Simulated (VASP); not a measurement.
# ZrC (P-6m2) in VASP: further runs, part 2 of 2

VASP 6.6.1.

## (4) Single point, PBE, collinear spin

File INCAR:

```
SYSTEM = ZrC
PREC = Accurate
ENCUT = 600
EDIFF = 1E-6
ISMEAR = 0
SIGMA = 0.1
LREAL = .False.
LASPH = .True.
NELM = 200
ALGO = Normal
ISIF = 2
LWAVE = .False.
LCHARG = .False.
ISPIN = 2
MAGMOM = 1 0
LORBIT = 11
LMAXMIX = 4
GGA = PE
NBANDS = 19
GGA_COMPAT = .False.
```

File KPOINTS:

```
regular mesh
0
Gamma
  6 6 6
  0 0 0
```

File POSCAR:

```
ZrC
1.0
    3.2835593977      0.0000000000      0.0000000000
   -1.6417796989      2.8436458533      0.0000000000
    0.0000000000      0.0000000000      2.9212250054
Zr C
1 1
Direct
    0.6666666667      0.3333333333      0.0000000000
    0.3333333333      0.6666666667      0.5000000000
```

Potentials or basis: VASP PAW PBE potentials, release 64 (Zr_sv, C).

Run with:

```
$ cat potpaw_PBE.64/Zr_sv/POTCAR potpaw_PBE.64/C/POTCAR > POTCAR
$ mpirun -np 1 vasp_std > vasp.out
```

OUTCAR:

```text
SYSTEM = ZrC
   PREC = Accurate
   ENCUT = 600
   EDIFF = 1E-6
   ISMEAR = 0
   LREAL = .False.
   LASPH = .True.
   NELM = 200
   ISIF = 2
   ISPIN = 2
   LORBIT = 11
   GGA = PE

 ion  position               nearest neighbor table
   1  0.667  0.333  0.000-   2 2.39   2 2.39   2 2.39   2 2.39   2 2.39   2 2.39
   2  0.333  0.667  0.500-   1 2.39   1 2.39   1 2.39   1 2.39   1 2.39   1 2.39

  LATTYP: Found a hexagonal cell.
 ALAT       =     3.2835593977
 C/A-ratio  =     0.8896519452

  Lattice vectors:

 A1 = (   3.2835593977,   0.0000000000,   0.0000000000)
 A2 = (  -1.6417796989,   2.8436458533,   0.0000000000)
 A3 = (   0.0000000000,   0.0000000000,   2.9212250054)

Analysis of symmetry for initial positions (statically):
=====================================================================
 Subroutine PRICEL returns:
 Original cell was already a primitive cell.

 Routine SETGRP: Setting up the symmetry group for a
 hexagonal supercell.

 Subroutine GETGRP returns: Found 12 space group operations
 (whereof 12 operations were pure point group operations)
 out of a pool of 24 trial point group operations.

[... 1246 lines left out ...]
     19      30.5622      0.00000

 [... further k-points ...]

------------------------ aborting loop because EDIFF is reached ----------------------------------------

  FORCE on cell =-STRESS in cart. coord.  units (eV):
  Direction    XX          YY          ZZ          XY          YZ          ZX
  --------------------------------------------------------------------------------------
  -------------------------------------------------------------------------------------
  Total        0.0041680      0.0041680     -0.0319623     -0.0000000      0.0000000      0.0000000
  in kB        0.2448256      0.2448256     -1.8774277     -0.0000000      0.0000000      0.0000000
  external PRESSURE =      -0.4625922 kB  Pullay stress =       0.0000000 kB

 VOLUME and BASIS-vectors are now :
 -----------------------------------------------------------------------------
  energy-cutoff  :      600.00
  volume of cell :       27.28
      direct lattice vectors                 reciprocal lattice vectors
     3.283559398  0.000000000  0.000000000     0.304547559  0.175830615  0.000000000
    -1.641779699  2.843645853  0.000000000     0.000000000  0.351661231  0.000000000
     0.000000000  0.000000000  2.921225005     0.000000000  0.000000000  0.342322142

 POSITION                                       TOTAL-FORCE (eV/Angst)
 -----------------------------------------------------------------------------------
      1.64178      0.94788      0.00000        -0.000000     -0.000000      0.000000
     -0.00000      1.89576      1.46061         0.000000      0.000000      0.000000
 -----------------------------------------------------------------------------------
    total drift:                               -0.000000      0.000000      0.000000

  FREE ENERGIE OF THE ION-ELECTRON SYSTEM (eV)
  ---------------------------------------------------
  free  energy   TOTEN  =       -18.0196456861 eV

  energy  without entropy=      -18.0179879178  energy(sigma->0) =      -18.01881680

 total charge

# of ion       s       p       d       tot
------------------------------------------
    1        2.192   6.016   1.658   9.866
    2        0.878   1.452   0.000   2.329
--------------------------------------------------
tot          3.070   7.468   1.658  12.195

 magnetization (x)

# of ion       s       p       d       tot
------------------------------------------
    1       -0.000   0.000   0.000   0.000
    2        0.000   0.000   0.000   0.000
--------------------------------------------------
tot         -0.000   0.000   0.000   0.000
```

OSZICAR:

```text
N       E                     dE             d eps       ncg     rms          rms(c)
DAV:   1     0.117943241259E+03    0.11794E+03   -0.83687E+03  2128   0.891E+02
DAV:   2    -0.148215828344E+02   -0.13276E+03   -0.12407E+03  2485   0.266E+02
DAV:   3    -0.217440157452E+02   -0.69224E+01   -0.67988E+01  3542   0.494E+01
DAV:   4    -0.218316226036E+02   -0.87607E-01   -0.87488E-01  2528   0.475E+00
DAV:   5    -0.218326317988E+02   -0.10092E-02   -0.10092E-02  2651   0.402E-01    0.194E+01
DAV:   6    -0.183114507947E+02    0.35212E+01   -0.38374E+00  2435   0.189E+01    0.670E+00
DAV:   7    -0.180449415736E+02    0.26651E+00   -0.48510E-01  2249   0.581E+00    0.578E+00
DAV:   8    -0.180281238736E+02    0.16818E-01   -0.19935E-01  2396   0.312E+00    0.275E+00
DAV:   9    -0.180213925529E+02    0.67313E-02   -0.84505E-03  2405   0.654E-01    0.897E-01
DAV:  10    -0.180195699090E+02    0.18226E-02   -0.26839E-03  2453   0.357E-01    0.164E-01
DAV:  11    -0.180196409237E+02   -0.71015E-04   -0.45846E-04  2797   0.178E-01    0.566E-02
DAV:  12    -0.180196460676E+02   -0.51439E-05   -0.22946E-05  2462   0.391E-02    0.174E-02
DAV:  13    -0.180196456861E+02    0.38156E-06   -0.23148E-06  2372   0.132E-02
   1 F= -.18019646E+02 E0= -.18018817E+02  d E =-.165777E-02  mag=     0.0001
```

It took 38 s on 1 thread of Intel Xeon (Emerald Rapids), shared host; peak memory 0.18 GiB.

What came out:

* Free energy: -18.0196 eV
* Pressure: 0.0 GPa
* Band gap on the k mesh: zero (filled and empty bands overlap)
* Net moment: 0.00 μB per cell
* Valence electrons inside the program's atomic spheres: Zr 9.87; C 2.33

Stress tensor (GPa, compression positive):
```
 0.02  0.00  0.00
 0.00  0.02  0.00
 0.00  0.00 -0.19
```

Caveat: the k points lie up to 0.37 Å⁻¹ apart.

## (5) The runs side by side

| task | spin | cell | k mesh | cutoff (eV) | gap on the mesh (eV) | pressure (GPa) |
| --- | --- | --- | --- | --- | --- | --- |
| single point | off | a = 3.270, b = 3.270, c = 2.940 Å, angles 90.0, 90.0, 120.0°, 2 atoms | 18 × 18 × 18 | 520 | none | 0.2 |
| relaxation of cell and atoms | off | relaxed from a = 3.284, b = 3.284, c = 2.921 Å, angles 90.0, 90.0, 120.0°, 2 atoms | 18 × 18 × 18 | 600 | none | 0.0 |
| single point | collinear | a = 3.284, b = 3.284, c = 2.921 Å, angles 90.0, 90.0, 120.0°, 2 atoms | 6 × 6 × 6 | 600 | none | 0.0 |

Alike in all rows: level PBE; potentials or basis VASP PAW PBE potentials, release 64 (Zr_sv, C); smearing gaussian 0.1 eV.

Caveats: some runs use coarse meshes.

Absolute energies hang on the potentials; compare differences alone.
